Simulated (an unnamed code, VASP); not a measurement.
**One calculation of Yb, two programs**

```
Yb
1.0
     3.95836    0.01981   -0.15794
    -1.96203    3.33693    0.05490
    -0.25996   -0.04574    6.31171
Yb
2
Direct
  0.33065 0.66624 0.24713
  0.66516 0.33043 0.74837
```

Alike in both runs: task single point; functional LDA; k mesh 6 × 6 × 3; occupations fermi-dirac, width 0.1 eV; no spin polarisation.

|  | VASP | unnamed code |
| --- | --- | --- |
| version | VASP 6.6.1 | unnamed code |
| potentials or method | VASP PAW PBE potentials, release 64 (Yb), cutoff 520 eV | plane waves, PAW |
| valence electrons in the cell | 48 | 48 |

|  | VASP | unnamed code | unnamed code less VASP |
| --- | --- | --- | --- |
| pressure (GPa) | -4.2 | -4.4 | -0.19 |
| traceless stress, the component that is largest in VASP (GPa) | 0.58 | 0.61 | +0.023 |
| rms of the force components (eV/Å) | 0.005 | 0.005 | +0.0002 |

VASP's potentials were made for PBE, not for LDA. LDA's correlation is that of Perdew and Zunger in VASP and of Perdew and Wang (1992) in the unnamed code. Atom by atom the forces differ by 0.001 eV/Å (rms over components). The unnamed code's warnings: stress scf threshold loose.

Neither program's run includes spin-orbit coupling.
